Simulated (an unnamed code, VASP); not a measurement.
## Two plane-wave programs on SnSO

Contents of INCAR:

```
PREC = Accurate
ENCUT = 520
EDIFF = 1E-7
ISMEAR = 0
SIGMA = 0.01
LREAL = False
LASPH = True
NELM = 60
ALGO = Normal
ISIF = 2
LWAVE = False
LCHARG = False
LDIPOL = True
IDIPOL = 3
DIPOL = 0.5 0.5 0.309
NBANDS = 20
```

Contents of KPOINTS:

```
regular mesh
0
Gamma
  12 12 1
```

File POSCAR:

```
SnSO
1.0
    3.4272658752      0.0000000000      0.0000000000
   -1.7136329376      2.9680993135      0.0000000000
    0.0000000000      0.0000000000     29.1107887816
Sn O S
1 1 1
Direct
    0.0000000000      0.0000000000      0.3160354285
    0.3333333333      0.6666666667      0.3476726641
    0.6666666667      0.3333333333      0.2637830929
```

Input for the unnamed code:

```yaml
crystal:
  lattice:
    - [3.4272658752, 0.0, 0.0]
    - [-1.7136329376, 2.9680993135, 0.0]
    - [0.0, 0.0, 29.1107887816]
  atoms:
    - { symbol: Sn, position: [0.0, 0.0, 0.3160354285] }
    - { symbol: O, position: [0.3333333333, 0.6666666667, 0.3476726641] }
    - { symbol: S, position: [0.6666666667, 0.3333333333, 0.2637830929] }
  periodic: [true, true, false]
kpoints:
  mp_grid: { grid: [12, 12, 1] }
  band_path:
    path: [[0.0, 0.0, 0.0], [0.5, 0.0, 0.0], [0.3333333333, 0.3333333333, 0.0]]
    npoints: 1
hamiltonian:
  xc: lda
scf:
  occupations: { method: fixed }
  n_extra_bands: 4
output:
  forces: true
  stress: true
  eigenvalues: true
```

Alike in both runs: task single point; functional LDA; k mesh 12 × 12 × 1; no spin polarisation.

```csv
,VASP,unnamed code
version,VASP 6.6.1,unnamed code
potentials or method,"VASP PAW LDA potentials, release 64 (Sn_d, O, S)","plane waves, PAW"
plane-wave cutoff (eV),520,420
occupations,"gaussian, width 0.01 eV",fixed
valence electrons in the cell,26,26
```

The unnamed code gave:

* gap on the k mesh at the Fermi level (eV): 0.76
* rms of the force components (eV/Å): 0.076

Task: Estimate VASP's values.

Result: gap on the k mesh at the Fermi level (eV): 0.75; rms of the force components (eV/Å): 0.068.

LDA's correlation is that of Perdew and Zunger in VASP and of Perdew and Wang (1992) in the unnamed code. Atom by atom the forces differ by 0.028 eV/Å (rms over components).

Time and hardware:

|  | unnamed code | VASP |
| --- | --- | --- |
| wall time | 4.6 s | not given |
| run on | 2 threads | 1 core |
| processor | AMD EPYC 7R13 (Zen 3) | Intel Xeon Platinum 8259CL (Skylake/Cascade Lake) |
| launch command | `dft run input.yaml --threads 2 --pin off --max-ram 20275MiB --backend cpu --events-out ev --progress --plain --runs-dir out` | `mpirun -np 1 vasp_std > vasp.out` |

Each run was timed once on a host shared with other jobs, which can slow it. A run may also have computed things that aren't shown. The unnamed code was a development build. These times show the scale of the cost.
